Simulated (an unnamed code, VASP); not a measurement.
**Two plane-wave programs on SnTe**

```
CELL_PARAMETERS angstrom
0.00000 3.22771 2.90026
3.22771 0.00000 2.90026
3.22771 3.22771 0.00000
ATOMIC_POSITIONS crystal
Sn 0.00909 0.99091 0.99091
Te 0.49154 0.50846 0.50846
```

Change from the starting cell: mode 4 frozen in at -0.057 Å, strain +e along z and -e/2 along x and y -0.0700.

Alike in both runs: task single point; functional LDA; k mesh 10 × 10 × 10; occupations gaussian, width 0.03 eV; no spin polarisation.

```csv
,VASP,unnamed code
version,VASP 6.6.1,unnamed code
potentials or method,"VASP PAW LDA potentials, release 64 (Sn_d, Te)","scalar-relativistic, plane waves, PAW"
plane-wave cutoff (eV),520,420
valence electrons in the cell,20,30
```

```tsv
	VASP	unnamed code	unnamed code less VASP
gap on the k mesh at the Fermi level (eV)	0.02	0.03	+0.016
least direct gap on the mesh (eV)	0.08	0.09	+0.008
pressure (GPa)	2.0	2.0	-0.02
traceless stress, the component that is largest in VASP (GPa)	11.78	11.78	-0.004
rms of the force components (eV/Å)	0.024	0.028	+0.0040
```

LDA's correlation is that of Perdew and Zunger in VASP and of Perdew and Wang (1992) in the unnamed code. Atom by atom the forces differ by 0.004 eV/Å (rms over components). VASP's potentials hold 20 valence electrons a cell and the unnamed code's 30, so a difference there can come from the potentials and not from the codes.

Spin-orbit coupling is off throughout.

How long it took:

|  | VASP | unnamed code |
| --- | --- | --- |
| wall time | not given | 28 s |
| run on | 1 core | 1 thread |
| processor | Intel Xeon 6975P-C (Granite Rapids) | Arm Neoverse N1 |
| launch command | `mpirun -np 1 vasp_std > vasp.out` | `dft run input.yaml --threads 1 --pin off --max-ram 2048MiB --backend cpu --events-out ev --progress --plain --runs-dir out` |

Each time is that of a single run on a host shared with other jobs, which can slow it. A run may also have computed things that aren't shown. The unnamed code was a development build. These times show the scale of the cost.
